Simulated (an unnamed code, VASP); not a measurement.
Two plane-wave programs on SbAs

```
As Sb
1.0
     4.01500    0.00000    0.00000
    -2.00750    3.47709    0.00000
     0.00000    0.00000   28.00000
As Sb
1 1
Direct
  0.33333 0.66667 0.53489
  0.66667 0.33333 0.46511
```

Alike in both runs: task single point; functional PBE; dispersion D3(BJ); k mesh 9 × 9 × 1; occupations gaussian, width 0.02 eV; no spin polarisation.

|  | VASP | unnamed code |
| --- | --- | --- |
| version | VASP 6.6.1 | unnamed code |
| potentials or method | VASP PAW PBE potentials, release 64 (As, Sb) | scalar-relativistic, plane waves, PAW |
| plane-wave cutoff (eV) | 400 | 420 |
| valence electrons in the cell | 10 | 30 |

The unnamed code gave:

* gap on the k mesh at the Fermi level (eV): 0.16
* least direct gap on the mesh (eV): 0.95
* rms of the force components (eV/Å): 1.864

What did VASP give for the same quantities?

gap on the k mesh at the Fermi level (eV): 0.16; least direct gap on the mesh (eV): 0.94; rms of the force components (eV/Å): 1.865.

Atom by atom the forces differ by 0.001 eV/Å (rms over components). VASP's potentials hold 10 valence electrons a cell and the unnamed code's 30, so a difference there can come from the potentials and not from the codes.

Neither program's run includes spin-orbit coupling.

How long it took:

- unnamed code: 7 s of wall time on 1 thread of an Intel Xeon Platinum 8375C (Ice Lake), started by `dft run input.yaml --threads 1 --pin off --max-ram 3072MiB --backend cpu --events-out ev --progress --plain --runs-dir out`.

Each time is that of a single run on a host shared with other jobs, which can slow it. A run may also have computed things that aren't shown. The unnamed code was a development build.
